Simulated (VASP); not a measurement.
# In2Ga3As3 in VASP: a series of runs, part 2 of 2

VASP 6.6.1.

**3. Single point, PBE**

This run uses another cell than the first one, of 27.38 Å³/atom.

INCAR

```
ALGO = Fast
EDIFF = 1E-6
ENCUT = 520
GGA = PE
ISIF = 2
ISMEAR = 0
LASPH = T
LCHARG = T
LELF = T
LREAL = F
LVHAR = T
LWAVE = F
NBANDS = 50
NELM = 80
PREC = Accurate
SIGMA = 0.2
```

KPOINTS

```
k-points
0
Gamma
  6 6 2
```

POSCAR

```
In2Ga3As3
1.0
    4.1598787789     -0.0000752714      0.0003800098
   -0.0000769408      4.1588371949     -0.0002385620
    0.0000073834      0.0006511304     12.6614252458
In Ga As
2 3 3
Direct
    0.4999144520     -0.0001255333      0.8715899926
   -0.0001174437      0.5004093729      0.1284545898
    0.0002138381      0.4997824866      0.6293648716
    0.5001156963     -0.0000592169      0.3706074224
   -0.0000293994      0.9998687419      0.4999852175
    0.5001624219      0.4998730650      0.7406378686
    0.4998574314      0.4999228336      0.2593532545
    0.9998830033      0.0003282502      0.0000067831
```

Potentials or basis: VASP PAW PBE potentials, release 64 (In_d, Ga_d, As).

Started as:

```console
cat potpaw_PBE.64/In_d/POTCAR potpaw_PBE.64/Ga_d/POTCAR potpaw_PBE.64/As/POTCAR > POTCAR
mpirun -np 1 vasp_std > vasp.out
```

Wall time 5.3 min (1 thread of Intel Xeon 6975P-C (Granite Rapids), shared host); peak memory 0.54 GiB.

The run converged. Its results:

```yaml
Free_energy: -28.6970 eV
Pressure: 0.1 GPa
Largest_force: 0.016 eV/Å
Band_gap_on_the_k_mesh: zero (bands 40 and 41 overlap by 2.47 eV)
```

Forces on the atoms (eV/Å):
```
In   0.000  0.000  0.000
In   0.000 -0.002 -0.001
Ga   0.000  0.001 -0.011
Ga  -0.001 -0.001  0.016
Ga   0.000  0.000 -0.001
As   0.000  0.000  0.011
As   0.000  0.002 -0.013
As   0.000  0.000  0.000
```

Levels at points of the mesh, in eV from the Fermi level:
```csv
k point,band 37,band 38,band 39,band 40,band 41,band 42,band 43,band 44
"(0.00, 0.00, 0.00)",-0.50,-0.50,0.29,0.32,1.74,1.74,2.03,2.48
"(0.50, 0.00, 0.00)",-0.64,-0.52,-0.50,-0.27,0.98,1.40,1.64,2.68
"(0.00, 0.50, 0.00)",-0.64,-0.52,-0.50,-0.27,0.98,1.40,1.64,2.68
"(0.50, 0.50, 0.00)",-2.53,-2.28,-1.51,-1.51,-0.85,1.80,1.82,2.00
"(0.00, 0.00, 0.50)",-1.33,-0.35,-0.35,1.50,1.57,1.57,2.11,2.28
"(0.50, 0.00, 0.50)",-1.06,-1.02,-0.52,-0.50,1.64,1.84,2.18,2.31
"(0.00, 0.50, 0.50)",-1.06,-1.02,-0.52,-0.50,1.64,1.84,2.18,2.30
"(0.50, 0.50, 0.50)",-2.49,-2.45,-1.60,-1.60,-0.97,2.35,2.54,2.54
```

Caveat: spin-orbit coupling is left out, which moves the levels of the heavy elements.

**4. Single point, PBE**

This run uses another cell than the first one, of 21.86 Å³/atom.

INCAR

```
PREC = Accurate ; ENCUT = 500
EDIFF = 1E-6 ; ISMEAR = 0
SIGMA = 0.2 ; LREAL = F
LASPH = T ; NELM = 120
ALGO = Normal ; ISIF = 2
LWAVE = F ; LCHARG = F
GGA = PE ; NBANDS = 50
GGA_COMPAT = F
```

KPOINTS

```
Automatic mesh
0
Gamma
  4 4 2
```

POSCAR

```
In2Ga3As3
1.0
    4.2079718274      0.0000000000      0.0000000000
    0.0000000000      4.2079718274      0.0000000000
    0.0000000000      0.0000000000      9.8770737650
In Ga As
2 3 3
Direct
    0.5000000000      0.0000000000      0.7488381878
    0.0000000000      0.5000000000      0.2511618122
    0.0000000000      0.5000000000      0.7544535732
    0.5000000000      0.0000000000      0.2455464268
    0.5000000000      0.5000000000      0.0000000000
    0.0000000000      0.0000000000      0.5000000000
    0.0000000000      0.0000000000      0.0000000000
    0.5000000000      0.5000000000      0.5000000000
```

Potentials or basis: VASP PAW PBE potentials, release 64 (In_d, Ga_d, As).

Started as:

```console
cat potpaw_PBE.64/In_d/POTCAR potpaw_PBE.64/Ga_d/POTCAR potpaw_PBE.64/As/POTCAR > POTCAR
mpirun -np 1 vasp_std > vasp.out
```

OUTCAR:

```text
PREC = Accurate
   ENCUT = 500
   EDIFF = 1E-6
   ISMEAR = 0
   LREAL = F
   LASPH = T
   NELM = 120
   ISIF = 2
   GGA = PE

 ion  position               nearest neighbor table
   1  0.500  0.000  0.749-   3 2.98   3 2.98   3 2.98   3 2.98   8 3.24   8 3.24   6 3.24   6 3.24
                             7 3.25   5 3.25   7 3.25   5 3.25
   2  0.000  0.500  0.251-   4 2.98   4 2.98   4 2.98   4 2.98   6 3.24   8 3.24   8 3.24   6 3.24
                             7 3.25   5 3.25   5 3.25   7 3.25
   3  0.000  0.500  0.754-   1 2.98   1 2.98   1 2.98   1 2.98
   4  0.500  0.000  0.246-   2 2.98   2 2.98   2 2.98   2 2.98
   5  0.500  0.500  0.000-   1 3.25   2 3.25   1 3.25   2 3.25
   6  0.000  0.000  0.500-   1 3.24   2 3.24   2 3.24   1 3.24
[... 838 lines left out ...]
  external PRESSURE =      -3.6390207 kB  Pullay stress =       0.0000000 kB

 VOLUME and BASIS-vectors are now :
 -----------------------------------------------------------------------------
  energy-cutoff  :      500.00
  volume of cell :      174.89
      direct lattice vectors                 reciprocal lattice vectors
     4.207971827  0.000000000  0.000000000     0.237644177  0.000000000  0.000000000
     0.000000000  4.207971827  0.000000000     0.000000000  0.237644177  0.000000000
     0.000000000  0.000000000  9.877073765     0.000000000  0.000000000  0.101244561

 POSITION                                       TOTAL-FORCE (eV/Angst)
 -----------------------------------------------------------------------------------
      2.10399      0.00000      7.39633        -0.000000     -0.000000     -0.002711
      0.00000      2.10399      2.48074        -0.000000     -0.000000      0.002711
      0.00000      2.10399      7.45179        -0.000000     -0.000000      0.058498
      2.10399      0.00000      2.42528         0.000000     -0.000000     -0.058498
      2.10399      2.10399      0.00000        -0.000000      0.000000      0.000000
      0.00000      0.00000      4.93854        -0.000000     -0.000000      0.000000
      0.00000      0.00000      0.00000        -0.000000     -0.000000      0.000000
      2.10399      2.10399      4.93854        -0.000000     -0.000000      0.000000
 -----------------------------------------------------------------------------------
    total drift:                                0.000000     -0.000000      0.000000

  FREE ENERGIE OF THE ION-ELECTRON SYSTEM (eV)
  ---------------------------------------------------
  free  energy   TOTEN  =       -26.8198257199 eV

  energy  without entropy=      -26.7261006876  energy(sigma->0) =      -26.77296320
```

It took 2 min on 1 thread of Intel Xeon 8481C, shared host; peak memory 0.3 GiB.

What came out:

| Property | Result |
| --- | --- |
| Free energy | -26.8198 eV |
| Pressure | -0.4 GPa |
| Largest force | 0.058 eV/Å |
| Band gap on the k mesh | zero (bands 40 and 41 overlap by 3.09 eV) |

Forces on the atoms (eV/Å):
```
In   0.000  0.000 -0.003
In   0.000  0.000  0.003
Ga   0.000  0.000  0.058
Ga   0.000  0.000 -0.058
Ga   0.000  0.000  0.000
As   0.000  0.000  0.000
As   0.000  0.000  0.000
As   0.000  0.000  0.000
```

Caveat: the k points lie up to 0.37 Å⁻¹ apart, too coarse for converged energies and pressures of a metal; spin-orbit coupling is left out, which moves the levels of the heavy elements.

**5. The runs side by side**

```tsv
task	cell	k mesh	cutoff (eV)	gap on the mesh (eV)	pressure (GPa)	largest force (eV/Å)
relaxation of cell and atoms	relaxed from a = 4.080, b = 4.080, c = 10.600 Å, 8 atoms, atomic positions A	4 × 4 × 2	600	none	0.0	0.06
single point	a = 4.160, b = 4.159, c = 12.661 Å, 8 atoms, atomic positions B	6 × 6 × 2	520	none	0.1	0.02
single point	a = 4.208, b = 4.208, c = 9.877 Å, 8 atoms, atomic positions C	4 × 4 × 2	500	none	-0.4	0.06
```

Alike in all rows: level PBE; potentials or basis VASP PAW PBE potentials, release 64 (In_d, Ga_d, As); no spin polarisation; smearing gaussian 0.2 eV.

Caveats: some runs use coarse meshes; spin-orbit coupling is left out, which moves the levels of the heavy elements; the volume moved by over 15 % at a fixed basis, so the end points are rough (at least some runs); the relaxation stopped at a loose force limit of 0.08 eV/Å, so its end isn't a converged minimum (at least some runs).

Total energies depend on the potentials used, so only differences within one code and one set of settings carry meaning.
